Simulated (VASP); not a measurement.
RbTi (CsCl type), 2 atoms in the cell. The structure is cubic, space group Pm-3m (No. 221). Conventional cell: a = 3.979 Å, b = 3.979 Å, c = 3.979 Å, α = 90.00°, β = 90.00°, γ = 90.00°. Rb (site symmetry m-3m) has 8 Ti at 3.45 Å and 6 Rb at 3.98 Å within 4.5 Å. Within 4.5 Å of Ti (site symmetry m-3m) lie 8 Rb at 3.45 Å and 6 Ti at 3.98 Å. 

```yaml
Program: VASP 6.6.1
Task: electric field gradients
Functional: PBEsol
Potentials_or_basis: VASP PAW PBE potentials, release 64 (Rb_sv, Ti_sv)
Cutoff: 400 eV
k_mesh: 10 × 10 × 10
Occupations: fermi-dirac, width 0.03 eV
Spin: non-collinear spin, zero start, spin-orbit coupling
Starting_moments: "[[0.0, 0.0, 0.0], [0.0, 0.0, 0.0]] μB"
Dipole_correction: no
Further_INCAR_settings: ALGO = Normal; EDIFF = 1e-08; NBANDS = 33
```

Potentials or basis: VASP PAW PBE potentials, release 64 (Rb_sv, Ti_sv).

Command:

```bash
$ cat potpaw_PBE.64/Rb_sv/POTCAR potpaw_PBE.64/Ti_sv/POTCAR > POTCAR
$ mpirun -np 1 vasp_ncl > vasp.out
```

Hardware: 1 thread of Intel Xeon 8259CL, with other jobs on the host.

Q: How long does it take, and how much memory?

A: It took 3.7 min on 1 thread of Intel Xeon 8259CL (shared host), peak memory 0.28 GiB. Counts: scf iterations 15, k points 56.
